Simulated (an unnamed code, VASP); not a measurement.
**SiC: VASP beside the unnamed code**

Contents of POSCAR:

```
SiC
1.0
    3.1280406709      0.0000000000      0.0000000000
   -1.5640203354      2.7089626850      0.0000000000
    0.0000000000      0.0000000000     18.2000000000
Si C
1 1
Direct
    0.3333333333      0.6666666667      0.6095456377
    0.6666666667      0.3333333333      0.6098340060
```

The input INCAR.step1:

```
SYSTEM = SiC
PREC = Accurate ; ENCUT = 580
ISMEAR = 0 ; SIGMA = 0.04
LREAL = .False. ; LASPH = .True.
NELM = 120 ; LDIPOL = .True.
IDIPOL = 3 ; DIPOL = 0.5 0.5 0.610
NBANDS = 11 ; GGA = PE
ALGO = Normal ; EDIFF = 1E-5
LWAVE = .True. ; LCHARG = .False.
GGA_COMPAT = .False. ; NELMDL = -8
```

The input INCAR.step2:

```
SYSTEM = SiC
PREC = Accurate ; ENCUT = 580
EDIFF = 1E-6 ; ISMEAR = 0
SIGMA = 0.04 ; LREAL = .False.
LASPH = .True. ; NELM = 120
ALGO = Normal ; ISIF = 2
LWAVE = .False. ; LCHARG = .True.
LDIPOL = .True. ; IDIPOL = 3
DIPOL = 0.5 0.5 0.610 ; METAGGA = R2SCAN
LMIXTAU = .True. ; LUSE_VDW = .True.
IVDW_NL = 2 ; BPARAM = 11.95
CPARAM = 0.0093 ; LELF = .True.
LVHAR = .True. ; LVACPOTAV = .True.
NBANDS = 11 ; ISTART = 1
GGA_COMPAT = .False.
```

File KPOINTS:

```
regular mesh
0
Gamma
  12 12 1
  0 0 0
```

Input for the unnamed code:

```yaml
crystal:
  lattice:
    - [3.1280406709, 0.0, 0.0]
    - [-1.5640203354, 2.708962685, 0.0]
    - [0.0, 0.0, 18.2]
  atoms:
    - { symbol: Si, position: [0.3333333333, 0.6666666667, 0.6095456377] }
    - { symbol: C, position: [0.6666666667, 0.3333333333, 0.609834006] }
basis:
  ecutwfc: 500
kpoints:
  mp_grid: { grid: [12, 12, 1] }
hamiltonian:
  xc: r2scan
  dispersion: rvv10
  pseudopotentials: { kind: paw, paw: { folder: soft_1 } }
scf:
  occupations: { method: gaussian, width: 0.04 }
  n_extra_bands: 6
  max_iter: 160
output:
  forces: true
  eigenvalues: true
  write_density: true
  write_potential: true
  elf: true
  volumetric_format: npy
efield:
  axis: 3
  dipole_correction: true
```

Alike in both runs: task single point; functional r2SCAN; dispersion rVV10; k mesh 12 × 12 × 1; occupations gaussian, width 0.04 eV; no spin polarisation.

|  | VASP | unnamed code |
| --- | --- | --- |
| version | VASP 6.6.1 | unnamed code |
| potentials or method | VASP PAW PBE potentials, release 64 (Si, C), cutoff 580 eV | scalar-relativistic, plane waves, PAW |
| valence electrons in the cell | 8 | 8 |

```tsv
	VASP	unnamed code	unnamed code less VASP
gap on the k mesh at the Fermi level (eV)	2.73	2.74	+0.010
least direct gap on the mesh (eV)	2.73	2.74	+0.010
rms of the force components (eV/Å)	0.019	0.019	-0.0002
```

VASP's potentials were made for PBE, not for r2SCAN. Atom by atom the forces differ by 0.000 eV/Å (rms over components). The unnamed code's warnings: xc potential rough in thin density.

Time and hardware:

- unnamed code: 16 s of wall time on 2 threads of an Intel Xeon Platinum 8259CL (Skylake/Cascade Lake), started by `dft run input.yaml --threads 2 --pin off --max-ram 5120MiB --backend cpu --events-out ev --progress --plain --runs-dir out`.

Each time is that of a single run on a host shared with other jobs, which can slow it. A time includes anything else that the run computed. The unnamed code was a development build. These times show the scale of the cost.
